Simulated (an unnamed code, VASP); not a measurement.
**Si4N in VASP and in the unnamed code**

File INCAR:

```
ALGO     = Normal         # electronic algorithm
DIPOL    = 0.5 0.5 0.335
EDIFF    = 1E-6           # SCF threshold, eV
ENCUT    = 520            # plane-wave cutoff, eV
GGA      = PE             # functional
IDIPOL   = 3            
ISIF     = 2              # what is computed and relaxed
ISMEAR   = 0              # smearing method
ISPIN    = 2              # spin polarisation
IVDW     = 12             # dispersion correction
LASPH    = True           # aspherical terms in the spheres
LCHARG   = False          # write CHGCAR
LDIPOL   = True         
LORBIT   = 11             # projections on sites
LREAL    = False          # projectors in reciprocal space
LWAVE    = False          # write WAVECAR
MAGMOM   = 0 0 0 0 3      # initial moments
NBANDS   = 22             # bands
NELM     = 150            # most SCF steps
PREC     = Accurate       # precision mode
SIGMA    = 0.05           # smearing width, eV
```

KPOINTS

```
k-points
0
Gamma
  7 7 1
```

Contents of POSCAR:

```
Si4N
1.0
    3.8333442755      0.0000000000      0.0000000000
    0.0000000000      3.8333442755      0.0000000000
    0.0000000000      0.0000000000     21.1034818114
Si N
4 1
Direct
    0.0000000000      0.5000000000      0.1895421825
    0.0000000000      0.0000000000      0.2537634269
    0.5000000000      0.0000000000      0.3207061922
    0.5000000000      0.5000000000      0.3839879070
    0.5000000000      1.0000000000      0.5261445439
```

Input for the unnamed code:

```yaml
crystal:
  lattice:
    - [3.8333442755, 0.0, 0.0]
    - [0.0, 3.8333442755, 0.0]
    - [0.0, 0.0, 21.1034818114]
  atoms:
    - { symbol: Si, position: [0.0, 0.5, 0.1895421825] }
    - { symbol: Si, position: [0.0, 0.0, 0.2537634269] }
    - { symbol: Si, position: [0.5, 0.0, 0.3207061922] }
    - { symbol: Si, position: [0.5, 0.5, 0.383987907] }
    - { symbol: "N", position: [0.5, 1.0, 0.5261445439], spin: 3.0 }
basis:
  ecutwfc: 420
kpoints:
  mp_grid: { grid: [7, 7, 1] }
hamiltonian:
  xc: pbe
  pseudopotentials: { kind: paw, paw: { folder: soft_1 } }
  dispersion: d3bj
scf:
  occupations: { method: gaussian, width: 0.05 }
output:
  forces: true
  eigenvalues: true
  populations: true
magnetization:
  spin_polarized: true
efield:
  axis: 3
  dipole_correction: true
  ramp_width: 0.04
```

Alike in both runs: task single point; functional PBE; dispersion D3(BJ); k mesh 7 × 7 × 1; occupations gaussian, width 0.05 eV; collinear spin.

|  | VASP | unnamed code |
| --- | --- | --- |
| version | VASP 6.6.1 | unnamed code |
| potentials or method | VASP PAW PBE potentials, release 64 (Si, N) | scalar-relativistic, plane waves, PAW |
| plane-wave cutoff (eV) | 520 | 420 |
| valence electrons in the cell | 21 | 21 |

VASP gave:

| Item | Value |
| --- | --- |
| gap on the k mesh at the Fermi level (eV) | none |
| rms of the force components (eV/Å) | 0.067 |
| net moment per atom (μB) | 0.54 |
| size of the moment on the site where the two differ most (μB) | 1.90 |

Task: Estimate the unnamed code's values.

Result: gap on the k mesh at the Fermi level (eV): none; rms of the force components (eV/Å): 0.067; net moment per atom (μB): 0.54; size of the moment on the site where the two differ most (μB): 2.80.

Site moments also hang on the region over which each program counts them. Atom by atom the forces differ by 0.002 eV/Å (rms over components). A gap of «none» marks a metal or a gap that the smearing closes.

How long it took:

|  | VASP | unnamed code |
| --- | --- | --- |
| wall time | not given | 24 s |
| run on | 1 core | 1 thread |
| processor | Intel Xeon 8259CL | Arm Neoverse V2 |
| launch command | `mpirun -np 1 vasp_std > vasp.out` | `dft run input.yaml --threads 1 --pin off --max-ram 3072MiB --backend cpu --events-out ev --progress --plain --runs-dir out` |

Each run was timed once on a shared host, so it is rough. A run may also have computed things that aren't shown. The unnamed code was a development build.
